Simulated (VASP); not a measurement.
# BP in VASP: a series of runs

Runs on BP. Level: PBE+D3(BJ). Tasks: single point.

All numbers are computed with VASP 6.6.1; they aren't measurements. Logs are shortened: lines on timing, memory, paths and dates and some standing lists are left out, and cuts for length are marked.

## Step 1: The cell of the first run

The cell holds a slab with vacuum, 4 atoms: a = 3.206 Å, b = 3.206 Å, c = 17.500 Å, α = 90.00°, β = 90.00°, γ = 120.00°.

## Step 2: Single point, PBE+D3(BJ)

INCAR

```
PREC = Accurate
ENCUT = 420
EDIFF = 1E-6
ISMEAR = 0
SIGMA = 0.05
LREAL = False
LASPH = True
NELM = 120
ALGO = Normal
ISIF = 2
LWAVE = False
LCHARG = False
LDIPOL = True
IDIPOL = 3
DIPOL = 0.5 0.5 0.352
GGA = PE
IVDW = 12
NBANDS = 16
GGA_COMPAT = False
NELMDL = -8
```

KPOINTS

```
regular mesh
0
Gamma
  9 9 1
```

POSCAR

```
BP
1.0
    3.2059830106      0.0000000000      0.0000000000
   -1.6029915053      2.7764627313      0.0000000000
    0.0000000000      0.0000000000     17.5000000000
B P
2 2
Direct
    0.3333333333      0.6666666667      0.2571428571
    0.3333333333      0.6666666667      0.4474285714
    0.6666666667      0.3333333333      0.2571428571
    0.0000000000      1.0000000000      0.4474285714
```

Potentials or basis: VASP PAW PBE potentials, release 64 (B, P).

Run with:

```sh
cat potpaw_PBE.64/B/POTCAR potpaw_PBE.64/P/POTCAR > POTCAR
mpirun -np 1 vasp_std > vasp.out
```

OUTCAR:

```text
PREC = Accurate
   ENCUT = 420
   EDIFF = 1E-6
   ISMEAR = 0
   LREAL = False
   LASPH = True
   NELM = 120
   ISIF = 2
   GGA = PE
   IVDW = 12
   NELMDL = -8
 IVDW          = 12

 ion  position               nearest neighbor table
   1  0.333  0.667  0.257-   3 1.85   3 1.85   3 1.85
   2  0.333  0.667  0.447-   4 1.85   4 1.85   4 1.85
   3  0.667  0.333  0.257-   1 1.85   1 1.85   1 1.85
   4  0.000  0.000  0.447-   2 1.85   2 1.85   2 1.85

  LATTYP: Found a hexagonal cell.
 ALAT       =     3.2059830106
 C/A-ratio  =     5.4585442100

  Lattice vectors:

 A1 = (   3.2059830106,   0.0000000000,   0.0000000000)
 A2 = (  -1.6029915053,   2.7764627313,   0.0000000000)
 A3 = (   0.0000000000,   0.0000000000,  17.5000000000)

Analysis of symmetry for initial positions (statically):
=====================================================================
 Subroutine PRICEL returns:
 Original cell was already a primitive cell.

 Routine SETGRP: Setting up the symmetry group for a
 hexagonal supercell.

 Subroutine GETGRP returns: Found 12 space group operations
 (whereof  6 operations were pure point group operations)
 out of a pool of 24 trial point group operations.

The static configuration has the point symmetry C_3v.
 The point group associated with its full space group is D_3d.

Analysis of symmetry for dynamics (positions and initial velocities):
=====================================================================
 Subroutine PRICEL returns:
 Original cell was already a primitive cell.

 Routine SETGRP: Setting up the symmetry group for a
 hexagonal supercell.

 Subroutine GETGRP returns: Found 12 space group operations
 (whereof  6 operations were pure point group operations)
 out of a pool of 24 trial point group operations.

The dynamic configuration has the point symmetry C_3v.
 The point group associated with its full space group is D_3d.

 Subroutine INISYM returns: Found 12 space group operations
 (whereof  6 operations are pure point group operations),
 and found     1 'primitive' translations

----------------------------------------------------------------------------------------

                                     Primitive cell

  volume of cell :     155.7726

  direct lattice vectors                    reciprocal lattice vectors
     3.205983011  0.000000000  0.000000000     0.311916812  0.180085255  0.000000000
    -1.602991505  2.776462731  0.000000000     0.000000000  0.360170511  0.000000000
     0.000000000  0.000000000 17.500000000     0.000000000  0.000000000  0.057142857

  length of vectors
     3.205983011  3.205983011 17.500000000     0.360170511  0.360170511  0.057142857

  position of ions in fractional coordinates (direct lattice)
     0.333333333  0.666666667  0.257142857
     0.333333333  0.666666667  0.447428571
     0.666666667  0.333333333  0.257142857
     0.000000000  0.000000000  0.447428571

  ion indices of the primitive-cell ions
   primitive index   ion index
                 1           1
                 2           2
                 3           3
                 4           4

----------------------------------------------------------------------------------------

 KPOINTS: regular mesh

Automatic generation of k-mesh.
 Grid dimensions read from file:
 generate k-points for:    9    9    1

 Generating k-lattice:

  Cartesian coordinates                     Fractional coordinates (reciprocal lattice)
     0.034657424  0.020009473  0.000000000     0.111111111 -0.000000000  0.000000000
     0.000000000  0.040018946  0.000000000     0.000000000  0.111111111  0.000000000
     0.000000000  0.000000000  0.057142857     0.000000000  0.000000000  1.000000000

  Length of vectors
     0.040018946  0.040018946  0.057142857

  Shift w.r.t. Gamma in fractional coordinates (k-lattice)
     0.000000000  0.000000000  0.000000000

 Subroutine IBZKPT returns following result:
 ===========================================

 Found     12 irreducible k-points:

 Following reciprocal coordinates:
            Coordinates               Weight
  0.000000  0.000000  0.000000      1.000000
  0.111111  0.000000  0.000000      6.000000
  0.222222 -0.000000  0.000000      6.000000
  0.333333  0.000000  0.000000      6.000000
  0.444444 -0.000000  0.000000      6.000000
  0.111111  0.111111  0.000000      6.000000
  0.222222  0.111111  0.000000     12.000000
  0.333333  0.111111  0.000000     12.000000
  0.444444  0.111111  0.000000      6.000000
  0.222222  0.222222  0.000000      6.000000
  0.333333  0.222222  0.000000     12.000000
  0.333333  0.333333  0.000000      2.000000
   k-points           NKPTS =     12   k-points in BZ     NKDIM =     12   number of bands    NBANDS=     16
   number of dos      NEDOS =    301   number of ions     NIONS =      4
   total plane-waves  NPLWV =  69120
   dimension x,y,z NGX =    24 NGY =   24 NGZ =  120
   dimension x,y,z NGXF=    48 NGYF=   48 NGZF=  240
   ions per type =               2   2
   NGX,Y,Z   is equivalent  to a cutoff of  12.45, 12.45, 11.40 a.u.
   NGXF,Y,Z  is equivalent  to a cutoff of  24.89, 24.89, 22.80 a.u.
 SYSTEM =  unknown system
   PREC   = accura    normal or accurate (medium, high low for compatibility)
   ISTART =      0    job   : 0-new  1-cont  2-samecut
   ICHARG =      2    charge: 1-file 2-atom 10-const
   ISPIN  =      1    spin polarized calculation?
   LNONCOLLINEAR =      F non collinear calculations
   LSORBIT =      F    spin-orbit coupling
   LASPH  =      T    aspherical Exc in radial PAW
   ENCUT  =  420.0 eV  30.87 Ry    5.56 a.u.   5.36  5.36 29.24*2*pi/ulx,y,z
   NELM   =    120;   NELMIN=  2; NELMDL= -8     # of ELM steps
   EDIFF  = 0.1E-05   stopping-criterion for ELM
   LREAL  =      F    real-space projection
   EDIFFG = 0.1E-04   stopping-criterion for IOM
   NSW    =      0    number of steps for IOM
   IBRION =     -1    ionic relax: 0-MD 1-quasi-New 2-CG
   NFREE  =      0    steps in history (QN), initial steepest desc. (CG)
   ISIF   =      2    stress and relaxation
   ISYM   =      2    0-nonsym 1-usesym 2-fastsym
   POTIM  = 0.5000    time-step for ionic-motion
   TEBEG  =    0.0;   TEEND  =   0.0 temperature during run
   PSTRESS=    0.0 pullay stress
   NELECT =      16.0000    total number of electrons
   NUPDOWN=      -1.0000    fix difference up-down
   EMIN   =  10.00;   EMAX   =-10.00  energy-range for DOS
   EFERMI =   0.00;   METHOD = LEGACY
   ISMEAR =     0;   SIGMA  =   0.05  broadening in eV -4-tet -1-fermi 0-gaus
   EFERMI_NEDOS =   21; number of points for ismear=-14 and -15
   IALGO  =     38    algorithm
   IMIX   =      4    mixing-type and parameters
     AMIX     =   0.40;   BMIX     =  1.00
     AMIX_MAG =   1.60;   BMIX_MAG =  1.00
  volume/ion in A,a.u.               =      38.94       262.80
  Fermi-wavevector in a.u.,A,eV,Ry     =   0.766686  1.448827  7.997615  0.587808
  Thomas-Fermi vector in A             =   1.867079
   LORBIT       =      0    0 simple, 1 ext, 2 COOP (PROOUT), +10 PAW based schemes
   GGA     = PE    functional components
   LHFCALC =     F    Hartree Fock is set to
   AEXX    =    0.0000 exact exchange contribution
   IVDW    =    12    specifies the selected vdW correction
   LEPSILON=     F    determine dielectric tensor
   LRPA    =     F    only Hartree local field effects (RPA)
 non-spin polarized calculation
 Gauss-broadening in eV      SIGMA  =   0.05
  energy-cutoff  :      420.00
  volume of cell :      155.77
 maximum number of plane-waves:      3119
 NGX is ok and might be reduce to    24
   NGX = 11   NGY = 11   NGZ = 59

 dipolmoment           0.000000      0.000000      0.000077 electrons x Angstroem

 number of electron      16.0000002 magnetization

 dipolmoment           0.000000      0.000000     -0.000001 electrons x Angstroem

 Free energy of the ion-electron system (eV)
  ---------------------------------------------------
  ext. energy  EPLUGINS =         0.00000000
  ---------------------------------------------------
  free energy    TOTEN  =       -24.26381477 eV

  energy without entropy =      -24.26381238  energy(sigma->0) =      -24.26381357

 E-fermi :  -1.4360     XC(G=0):  -4.2937

 val. band max:       -1.5686696744   @ k =   0.3333   0.3333   0.0000
 cond. band min:      -1.3096034039   @ k =   0.3333   0.3333   0.0000
 fundamental gap:      0.2590662705
 Fermi energy:        -1.4360005981

 k-point     1 :       0.0000    0.0000    0.0000
  band No.  band energies     occupation
      1     -15.3958      2.00000
      2     -15.0176      2.00000
      3      -6.4893      2.00000
      4      -4.7069      2.00000
      5      -3.1657      2.00000
      6      -3.1657      2.00000
[... 8 lines left out ...]
     15       3.8440      0.00000
     16       4.2347      0.00000

 k-point     2 :       0.1111    0.0000    0.0000
  band No.  band energies     occupation
      1     -15.2052      2.00000
      2     -14.8312      2.00000
      3      -6.2798      2.00000
      4      -4.5159      2.00000
      5      -4.0988      2.00000
      6      -3.9733      2.00000
[... 8 lines left out ...]
     15       4.2229      0.00000
     16       4.9792      0.00000

 k-point     3 :       0.2222   -0.0000    0.0000
  band No.  band energies     occupation
      1     -14.6422      2.00000
      2     -14.2829      2.00000
      3      -6.0457      2.00000
      4      -5.8593      2.00000
      5      -5.6315      2.00000
      6      -4.2328      2.00000
[... 8 lines left out ...]
     15       4.9694      0.00000
     16       5.7171      0.00000
[... 134 lines left out ...]
 k-point    11 :       0.3333    0.2222    0.0000
  band No.  band energies     occupation
      1     -12.2650      2.00000
      2     -12.0904      2.00000
      3      -9.3843      2.00000
      4      -9.1696      2.00000
      5      -7.1266      2.00000
      6      -6.9848      2.00000
[... 8 lines left out ...]
     15       6.4461      0.00000
     16       7.3339      0.00000

 k-point    12 :       0.3333    0.3333    0.0000
  band No.  band energies     occupation
      1     -11.7488      2.00000
      2     -11.7488      2.00000
      3      -9.5803      2.00000
      4      -9.2464      2.00000
      5      -7.7786      2.00000
      6      -7.7786      2.00000
[... 8 lines left out ...]
     15       7.4130      0.00000
     16       7.4130      0.00000

------------------------ aborting loop because EDIFF is reached ----------------------------------------

 vacuum level on the upper side and lower side of the slab       (xc-potential included)        -0.126        -0.128

 Edisp (eV)   -0.75453

 E8    (eV) :    -0.2875

  FORCE on cell =-STRESS in cart. coord.  units (eV):
  Direction    XX          YY          ZZ          XY          YZ          ZX
  --------------------------------------------------------------------------------------
  -------------------------------------------------------------------------------------
  Total      -0.30138    -0.30138     0.40698     0.00000     0.00000     0.00000
  in kB      -3.09976    -3.09976     4.18597     0.00000     0.00000     0.00000
  external pressure =       -0.67 kB  Pullay stress =        0.00 kB

 VOLUME and BASIS-vectors are now :
 -----------------------------------------------------------------------------
  energy-cutoff  :      420.00
  volume of cell :      155.77
      direct lattice vectors                 reciprocal lattice vectors
     3.205983011  0.000000000  0.000000000     0.311916812  0.180085255  0.000000000
    -1.602991505  2.776462731  0.000000000     0.000000000  0.360170511  0.000000000
     0.000000000  0.000000000 17.500000000     0.000000000  0.000000000  0.057142857

 POSITION                                       TOTAL-FORCE (eV/Angst)
 -----------------------------------------------------------------------------------
     -0.00000      1.85098      4.50000        -0.000000     -0.000000     -0.042408
     -0.00000      1.85098      7.83000         0.000000     -0.000000      0.042408
      1.60299      0.92549      4.50000        -0.000000      0.000000     -0.084640
      0.00000      0.00000      7.83000        -0.000000     -0.000000      0.084640
 -----------------------------------------------------------------------------------
    total drift:                               -0.000000     -0.000000     -0.000017

  FREE ENERGIE OF THE ION-ELECTRON SYSTEM (eV)
  ---------------------------------------------------
  free  energy   TOTEN  =       -25.0183457957 eV

  energy  without entropy=      -25.0183434076  energy(sigma->0) =      -25.01834460

 vacuum level on the upper side and lower side of the slab         3.611         3.610
```

Run time: 32 s. Hardware: 1 thread of Intel Xeon (Emerald Rapids), shared host; peak memory 0.25 GiB.

What came out:

```
Free energy                : -25.0183 eV
Largest force              : 0.085 eV/Å
Band gap on the k mesh     : 0.26 eV
Dispersion energy per atom : -0.189 eV
```

Forces on the atoms (eV/Å):
```
B    0.000  0.000 -0.042
B    0.000  0.000  0.042
P    0.000  0.000 -0.085
P    0.000  0.000  0.085
```

Caveat: semilocal functionals underestimate gaps, and a narrow one can read as zero.

## Step 3: Single point, PBE+D3(BJ)

INCAR

```
  PREC = Accurate
  ENCUT = 420
  EDIFF = 1E-6
  ISMEAR = 0
  SIGMA = 0.05
  LREAL = False
  LASPH = True
  NELM = 120
  ALGO = Normal
  ISIF = 2
  LWAVE = False
  LCHARG = True
  LDIPOL = True
  IDIPOL = 3
  DIPOL = 0.5 0.5 0.352
  GGA = PE
  IVDW = 12
  LELF = True
  LVHAR = True
  LVACPOTAV = True
  ISYM = 0
  NBANDS = 16
  GGA_COMPAT = False
  NELMDL = -8
```

KPOINTS

```
Automatic mesh
0
Gamma
  9 9 1
  0.5 0.5 0
```

POSCAR

```
BP
1.0
    3.2059830106      0.0000000000      0.0000000000
   -1.6029915053      2.7764627313      0.0000000000
    0.0000000000      0.0000000000     17.5000000000
B P
2 2
Direct
    0.3333333333      0.6666666667      0.2571428571
    1.0000000000      1.0000000000      0.4474285714
    0.6666666667      0.3333333333      0.2571428571
    0.6666666667      1.3333333333      0.4474285714
```

Potentials or basis: VASP PAW PBE potentials, release 64 (B, P).

Run with:

```sh
cat potpaw_PBE.64/B/POTCAR potpaw_PBE.64/P/POTCAR > POTCAR
mpirun -np 1 vasp_std > vasp.out
```

Wall time 5.1 min (1 thread of Intel Xeon 8481C, shared host); peak memory 0.38 GiB.

It converged, with:

```yaml
Free_energy: -24.9509 eV
Largest_force: 0.161 eV/Å
Band_gap_on_the_k_mesh: 0.57 eV
Dispersion_energy_per_atom: -0.188 eV
```

Forces on the atoms (eV/Å):
```
B    0.000  0.000 -0.161
B    0.000  0.000  0.161
P    0.000  0.000 -0.092
P    0.000  0.000  0.092
```

Levels at points of the mesh, in eV from the valence-band top:
```
           k point  band 5  band 6  band 7  band 8  band 9  band 10  band 11  band 12
(0.50, 0.50, 0.00)   -4.10   -3.93   -2.20   -0.98    0.86     1.53     2.33     2.74
(0.50, 0.00, 0.00)   -4.10   -3.93   -2.20   -0.98    0.86     1.53     2.33     2.74
(0.00, 0.50, 0.00)   -4.10   -3.93   -2.20   -0.98    0.86     1.53     2.33     2.74
```

Caveat: semilocal functionals underestimate gaps, and a narrow one can read as zero.
